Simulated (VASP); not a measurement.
# SnO2 in VASP: a series of runs

The runs below take SnO2 through single point, with PBE, r2SCAN.

Program: VASP 6.6.1. These are calculated values, not measurements. Logs are shortened: lines on timing, memory, paths and dates and some standing lists are left out, and cuts for length are marked.

**1. The cell of the first run**

The cell holds a slab with vacuum, 3 atoms: a = 3.062 Å, b = 3.062 Å, c = 28.886 Å, α = 90.00°, β = 90.00°, γ = 120.00°.

**2. Single point, PBE**

INCAR

```
SYSTEM = SnO2
PREC = Accurate
ENCUT = 520
EDIFF = 1E-6
ISMEAR = 0
SIGMA = 0.01
LREAL = .False.
LASPH = .True.
NELM = 120
ALGO = Normal
ISIF = 2
LWAVE = .False.
LCHARG = .False.
LDIPOL = .True.
IDIPOL = 3
DIPOL = 0.5 0.5 0.312
GGA = PE
NBANDS = 20
GGA_COMPAT = .False.
NELMDL = -8
```

KPOINTS

```
Automatic mesh
0
Gamma
  6 6 1
  0 0 0
```

POSCAR

```
SnO2
1.0
    3.0620983143      0.0000000000      0.0000000000
   -1.5310491572      2.6518549290      0.0000000000
    0.0000000000      0.0000000000     28.8864204808
Sn O
1 2
Direct
    0.3333333333      0.6666666667      0.3115650832
    0.6666666667      0.3333333333      0.3533667837
    0.6666666667      0.3333333333      0.2697633827
```

Potentials or basis: VASP PAW PBE potentials, release 64 (Sn_d, O).

Run with:

```bash
$ cat potpaw_PBE.64/Sn_d/POTCAR potpaw_PBE.64/O/POTCAR > POTCAR
$ mpirun -np 1 vasp_std > vasp.out
```

OUTCAR:

```text
SYSTEM = SnO2
   PREC = Accurate
   ENCUT = 520
   EDIFF = 1E-6
   ISMEAR = 0
   LREAL = .False.
   LASPH = .True.
   NELM = 120
   ISIF = 2
   GGA = PE
   NELMDL = -8

 ion  position               nearest neighbor table
   1  0.333  0.667  0.312-   2 2.14   3 2.14   2 2.14   3 2.14   2 2.14   3 2.14
   2  0.667  0.333  0.353-   1 2.14   1 2.14   1 2.14
   3  0.667  0.333  0.270-   1 2.14   1 2.14   1 2.14

  LATTYP: Found a hexagonal cell.
 ALAT       =     3.0620983143
 C/A-ratio  =     9.4335378932

  Lattice vectors:

 A1 = (   3.0620983143,   0.0000000000,   0.0000000000)
 A2 = (  -1.5310491572,   2.6518549290,   0.0000000000)
 A3 = (   0.0000000000,   0.0000000000,  28.8864204808)

Analysis of symmetry for initial positions (statically):
=====================================================================
 Subroutine PRICEL returns:
 Original cell was already a primitive cell.

 Routine SETGRP: Setting up the symmetry group for a
 hexagonal supercell.

 Subroutine GETGRP returns: Found 12 space group operations
 (whereof  6 operations were pure point group operations)
 out of a pool of 24 trial point group operations.

The static configuration has the point symmetry C_3v.
 The point group associated with its full space group is D_3h.

Analysis of symmetry for dynamics (positions and initial velocities):
=====================================================================
 Subroutine PRICEL returns:
 Original cell was already a primitive cell.

 Routine SETGRP: Setting up the symmetry group for a
 hexagonal supercell.

 Subroutine GETGRP returns: Found 12 space group operations
 (whereof  6 operations were pure point group operations)
 out of a pool of 24 trial point group operations.

The dynamic configuration has the point symmetry C_3v.
 The point group associated with its full space group is D_3h.

 Subroutine INISYM returns: Found 12 space group operations
 (whereof  6 operations are pure point group operations),
 and found     1 'primitive' translations

----------------------------------------------------------------------------------------

                                     Primitive cell

  volume of cell :     234.5647

  direct lattice vectors                    reciprocal lattice vectors
     3.062098314  0.000000000  0.000000000     0.326573446  0.188547267  0.000000000
    -1.531049157  2.651854929  0.000000000     0.000000000  0.377094534  0.000000000
     0.000000000  0.000000000 28.886420481     0.000000000  0.000000000  0.034618343

  length of vectors
     3.062098314  3.062098314 28.886420481     0.377094534  0.377094534  0.034618343

  position of ions in fractional coordinates (direct lattice)
     0.333333333  0.666666667  0.311565083
     0.666666667  0.333333333  0.353366784
     0.666666667  0.333333333  0.269763383

  ion indices of the primitive-cell ions
   primitive index   ion index
                 1           1
                 2           2
                 3           3

----------------------------------------------------------------------------------------

 KPOINTS: Automatic mesh

Automatic generation of k-mesh.
 Grid dimensions read from file:
 generate k-points for:    6    6    1

 Generating k-lattice:

  Cartesian coordinates                     Fractional coordinates (reciprocal lattice)
     0.054428908  0.031424545  0.000000000     0.166666667  0.000000000  0.000000000
     0.000000000  0.062849089  0.000000000     0.000000000  0.166666667  0.000000000
     0.000000000  0.000000000  0.034618343     0.000000000  0.000000000  1.000000000

  Length of vectors
     0.062849089  0.062849089  0.034618343

  Shift w.r.t. Gamma in fractional coordinates (k-lattice)
     0.000000000  0.000000000  0.000000000

 Subroutine IBZKPT returns following result:
 ===========================================

 Found      7 irreducible k-points:

 Following reciprocal coordinates:
            Coordinates               Weight
  0.000000  0.000000  0.000000      1.000000
  0.166667  0.000000  0.000000      6.000000
  0.333333 -0.000000  0.000000      6.000000
  0.500000  0.000000  0.000000      3.000000
  0.166667  0.166667  0.000000      6.000000
  0.333333  0.166667  0.000000     12.000000
  0.333333  0.333333  0.000000      2.000000
   k-points           NKPTS =      7   k-points in BZ     NKDIM =      7   number of bands    NBANDS=     20
   number of dos      NEDOS =    301   number of ions     NIONS =      3
   total plane-waves  NPLWV = 124416
   dimension x,y,z NGX =    24 NGY =   24 NGZ =  216
   dimension x,y,z NGXF=    48 NGYF=   48 NGZF=  432
   ions per type =               1   2
   NGX,Y,Z   is equivalent  to a cutoff of  13.03, 13.03, 12.43 a.u.
   NGXF,Y,Z  is equivalent  to a cutoff of  26.06, 26.06, 24.86 a.u.
 SYSTEM =  SnO2
   PREC   = accura    normal or accurate (medium, high low for compatibility)
   ISTART =      0    job   : 0-new  1-cont  2-samecut
   ICHARG =      2    charge: 1-file 2-atom 10-const
   ISPIN  =      1    spin polarized calculation?
   LNONCOLLINEAR =      F non collinear calculations
   LSORBIT =      F    spin-orbit coupling
   LASPH  =      T    aspherical Exc in radial PAW
   ENCUT  =  520.0 eV  38.22 Ry    6.18 a.u.   5.69  5.69 53.71*2*pi/ulx,y,z
   NELM   =    120;   NELMIN=  2; NELMDL= -8     # of ELM steps
   EDIFF  = 0.1E-05   stopping-criterion for ELM
   LREAL  =      F    real-space projection
   EDIFFG = 0.1E-04   stopping-criterion for IOM
   NSW    =      0    number of steps for IOM
   IBRION =     -1    ionic relax: 0-MD 1-quasi-New 2-CG
   NFREE  =      0    steps in history (QN), initial steepest desc. (CG)
   ISIF   =      2    stress and relaxation
   ISYM   =      2    0-nonsym 1-usesym 2-fastsym
   POTIM  = 0.5000    time-step for ionic-motion
   TEBEG  =    0.0;   TEEND  =   0.0 temperature during run
   PSTRESS=    0.0 pullay stress
   NELECT =      26.0000    total number of electrons
   NUPDOWN=      -1.0000    fix difference up-down
   EMIN   =  10.00;   EMAX   =-10.00  energy-range for DOS
   EFERMI =   0.00;   METHOD = LEGACY
   ISMEAR =     0;   SIGMA  =   0.01  broadening in eV -4-tet -1-fermi 0-gaus
   EFERMI_NEDOS =   21; number of points for ismear=-14 and -15
   IALGO  =     38    algorithm
   IMIX   =      4    mixing-type and parameters
     AMIX     =   0.40;   BMIX     =  1.00
     AMIX_MAG =   1.60;   BMIX_MAG =  1.00
  volume/ion in A,a.u.               =      78.19       527.64
  Fermi-wavevector in a.u.,A,eV,Ry     =   0.786403  1.486086  8.414243  0.618429
  Thomas-Fermi vector in A             =   1.890934
   LORBIT       =      0    0 simple, 1 ext, 2 COOP (PROOUT), +10 PAW based schemes
   GGA     = PE    functional components
   LHFCALC =     F    Hartree Fock is set to
   AEXX    =    0.0000 exact exchange contribution
   IVDW    =     0    specifies the selected vdW correction
   LEPSILON=     F    determine dielectric tensor
   LRPA    =     F    only Hartree local field effects (RPA)
 non-spin polarized calculation
 Gauss-broadening in eV      SIGMA  =   0.01
  energy-cutoff  :      520.00
  volume of cell :      234.56
 maximum number of plane-waves:      6346
 NGX is ok and might be reduce to    24
   NGX = 11   NGY = 11   NGZ =107

 dipolmoment           0.000000      0.000000      0.000002 electrons x Angstroem

 number of electron      26.0000001 magnetization

 dipolmoment           0.000000      0.000000     -0.000002 electrons x Angstroem

 Free energy of the ion-electron system (eV)
  ---------------------------------------------------
  ext. energy  EPLUGINS =         0.00000000
  ---------------------------------------------------
  free energy    TOTEN  =       -16.68108793 eV

  energy without entropy =      -16.68108793  energy(sigma->0) =      -16.68108793

 E-fermi :  -6.0225     XC(G=0):  -2.1377

 val. band max:       -6.1763033320   @ k =   0.3333   0.3333   0.0000
 cond. band min:      -5.5405943885   @ k =   0.0000   0.0000   0.0000
 fundamental gap:      0.6357089435
 Fermi energy:        -6.0224854685

 k-point     1 :       0.0000    0.0000    0.0000
  band No.  band energies     occupation
      1     -26.9772      2.00000
      2     -26.9772      2.00000
      3     -26.9362      2.00000
      4     -26.6253      2.00000
      5     -26.6253      2.00000
      6     -24.9772      2.00000
[... 12 lines left out ...]
     19       2.7261      0.00000
     20       3.1027      0.00000

 k-point     2 :       0.1667    0.0000    0.0000
  band No.  band energies     occupation
      1     -27.1385      2.00000
      2     -26.8854      2.00000
      3     -26.8148      2.00000
      4     -26.8009      2.00000
      5     -26.6428      2.00000
      6     -24.6177      2.00000
[... 12 lines left out ...]
     19       2.8609      0.00000
     20       3.3131      0.00000

 k-point     3 :       0.3333   -0.0000    0.0000
  band No.  band energies     occupation
      1     -27.3474      2.00000
      2     -27.1222      2.00000
      3     -26.6963      2.00000
      4     -26.6776      2.00000
      5     -26.6338      2.00000
      6     -23.7902      2.00000
[... 12 lines left out ...]
     19       4.6163      0.00000
     20       5.0281      0.00000

 k-point     4 :       0.5000    0.0000    0.0000
  band No.  band energies     occupation
      1     -27.4391      2.00000
      2     -27.2522      2.00000
      3     -26.6950      2.00000
      4     -26.5989      2.00000
      5     -26.5616      2.00000
      6     -23.2926      2.00000
[... 12 lines left out ...]
     19       6.1929      0.00000
     20       7.1053      0.00000

 k-point     5 :       0.1667    0.1667    0.0000
  band No.  band energies     occupation
      1     -27.2487      2.00000
      2     -27.0369      2.00000
      3     -26.8380      2.00000
      4     -26.6859      2.00000
      5     -26.6383      2.00000
      6     -24.0074      2.00000
[... 12 lines left out ...]
     19       3.9998      0.00000
     20       4.4694      0.00000

 k-point     6 :       0.3333    0.1667    0.0000
  band No.  band energies     occupation
      1     -27.3422      2.00000
      2     -27.2140      2.00000
      3     -26.7390      2.00000
      4     -26.7256      2.00000
      5     -26.5616      2.00000
      6     -23.2751      2.00000
[... 12 lines left out ...]
     19       5.8651      0.00000
     20       6.3946      0.00000

 k-point     7 :       0.3333    0.3333    0.0000
  band No.  band energies     occupation
      1     -27.2732      2.00000
      2     -27.2301      2.00000
      3     -26.7985      2.00000
      4     -26.7787      2.00000
      5     -26.5695      2.00000
      6     -22.9826      2.00000
[... 12 lines left out ...]
     19       6.9517      0.00000
     20       7.4343      0.00000

------------------------ aborting loop because EDIFF is reached ----------------------------------------

 vacuum level on the upper side and lower side of the slab       (xc-potential included)        -0.136        -0.135

  FORCE on cell =-STRESS in cart. coord.  units (eV):
  Direction    XX          YY          ZZ          XY          YZ          ZX
  --------------------------------------------------------------------------------------
  -------------------------------------------------------------------------------------
  Total        1.8246739      1.8246739      1.6883458     -0.0000000      0.0000000      0.0000000
  in kB       12.4633049     12.4633049     11.5321253     -0.0000000      0.0000000      0.0000000
  external PRESSURE =      12.1529117 kB  Pullay stress =       0.0000000 kB

 VOLUME and BASIS-vectors are now :
 -----------------------------------------------------------------------------
  energy-cutoff  :      520.00
  volume of cell :      234.56
      direct lattice vectors                 reciprocal lattice vectors
     3.062098314  0.000000000  0.000000000     0.326573446  0.188547267  0.000000000
    -1.531049157  2.651854929  0.000000000     0.000000000  0.377094534  0.000000000
     0.000000000  0.000000000 28.886420481     0.000000000  0.000000000  0.034618343

 POSITION                                       TOTAL-FORCE (eV/Angst)
 -----------------------------------------------------------------------------------
     -0.00000      1.76790      9.00000        -0.000000      0.000000      0.000000
      1.53105      0.88395     10.20750         0.000000     -0.000000      0.722470
      1.53105      0.88395      7.79250         0.000000     -0.000000     -0.722470
 -----------------------------------------------------------------------------------
    total drift:                               -0.000001      0.000000     -0.000044

  FREE ENERGIE OF THE ION-ELECTRON SYSTEM (eV)
  ---------------------------------------------------
  free  energy   TOTEN  =       -16.6810879315 eV

  energy  without entropy=      -16.6810879315  energy(sigma->0) =      -16.68108793

 vacuum level on the upper side and lower side of the slab         2.099         2.099
```

Wall time 37 s (1 thread of Intel Xeon Platinum 8375C at 2.90GHz (Ice Lake), shared host); peak memory 0.34 GiB.

Results:

| Item | Value |
| --- | --- |
| Free energy | -16.6811 eV |
| Largest force | 0.722 eV/Å |
| Band gap on the k mesh | 0.64 eV (least direct gap 1.35 eV) |

Forces in eV/Å, atoms in the order of the input:
```
Sn   0.000  0.000  0.000
O    0.000  0.000  0.722
O    0.000  0.000 -0.722
```

Caveat: semilocal functionals underestimate gaps, and a narrow one can read as zero; spin-orbit coupling is left out, which moves the levels of the heavy elements.

(Continued in part 2 of 2.)
